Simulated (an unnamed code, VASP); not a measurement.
# InP: VASP beside the unnamed code

The input INCAR:

```
SYSTEM = InP
ALGO     = Normal         ! electronic algorithm
EDIFF    = 1E-7           ! SCF threshold, eV
ENCUT    = 520            ! plane-wave cutoff, eV
GGA      = PE             ! functional
ISIF     = 2              ! what is computed and relaxed
ISMEAR   = 0              ! smearing method
LASPH    = .TRUE.         ! aspherical terms in the spheres
LCHARG   = .FALSE.        ! write CHGCAR
LREAL    = .FALSE.        ! projectors in reciprocal space
LWAVE    = .FALSE.        ! write WAVECAR
NBANDS   = 36             ! bands
NELM     = 80             ! most SCF steps
PREC     = Accurate       ! precision mode
SIGMA    = 0.05           ! smearing width, eV
```

KPOINTS

```
k-points
0
G
  9 9 4
  0 0 0
```

File POSCAR:

```
InP
1.0
    2.9800342010     -2.9800342010      0.0000000000
    2.9800342010      0.0000000000     -2.9800342010
    5.9600684020      5.9600684020      5.9600684020
In P
3 3
Direct
    0.6666666667      0.6666666667      0.3333333333
    0.0000000000      0.0000000000      0.0000000000
    0.3333333333      0.3333333333      0.6666666667
    0.6666666667      0.6666666667      0.0833333333
    1.0000000000      1.0000000000      0.7500000000
    0.3333333333      0.3333333333      0.4166666667
```

Input for the unnamed code:

```yaml
crystal:
  lattice:
    - [2.980034201, -2.980034201, 0.0]
    - [2.980034201, 0.0, -2.980034201]
    - [5.960068402, 5.960068402, 5.960068402]
  atoms:
    - { symbol: In, position: [0.6666666667, 0.6666666667, 0.3333333333] }
    - { symbol: In, position: [0.0, 0.0, 0.0] }
    - { symbol: In, position: [0.3333333333, 0.3333333333, 0.6666666667] }
    - { symbol: P, position: [0.6666666667, 0.6666666667, 0.0833333333] }
    - { symbol: P, position: [1.0, 1.0, 0.75] }
    - { symbol: P, position: [0.3333333333, 0.3333333333, 0.4166666667] }
basis:
  ecutwfc: 420
kpoints:
  mp_grid: { grid: [9, 9, 4] }
hamiltonian:
  xc: pbe
scf:
  occupations: { method: gaussian, width: 0.05 }
output:
  forces: true
  stress: true
  eigenvalues: true
  write_density: true
  write_potential: true
  elf: true
  volumetric_format: npy
```

Alike in both runs: task single point; functional PBE; k mesh 9 × 9 × 4; occupations gaussian, width 0.05 eV; no spin polarisation.

```csv
,VASP,unnamed code
version,VASP 6.6.1,unnamed code
potentials or method,"VASP PAW PBE potentials, release 64 (In_d, P), cutoff 520 eV","scalar-relativistic, plane waves, PAW"
valence electrons in the cell,54,54
```

|  | VASP | unnamed code | unnamed code less VASP |
| --- | --- | --- | --- |
| gap on the k mesh at the Fermi level (eV) | 0.44 | 0.44 | +0.003 |
| least direct gap on the mesh (eV) | 0.44 | 0.44 | +0.003 |
| pressure (GPa) | -0.1 | 0.0 | +0.04 |

How long it took:

|  | VASP | unnamed code |
| --- | --- | --- |
| wall time | not given | 13 s |
| run on | 1 core | 2 threads |
| processor | Intel Xeon 8259CL | Arm Neoverse V2 |
| launch command | `mpirun -np 1 vasp_std > vasp.out` | `dft run input.yaml --threads 2 --pin off --max-ram 5120MiB --backend cpu --events-out ev --progress --plain --runs-dir out` |

Each run was timed once on a shared host, so it is rough. A time includes anything else that the run computed. The unnamed code was a development build. These times show the scale of the cost.
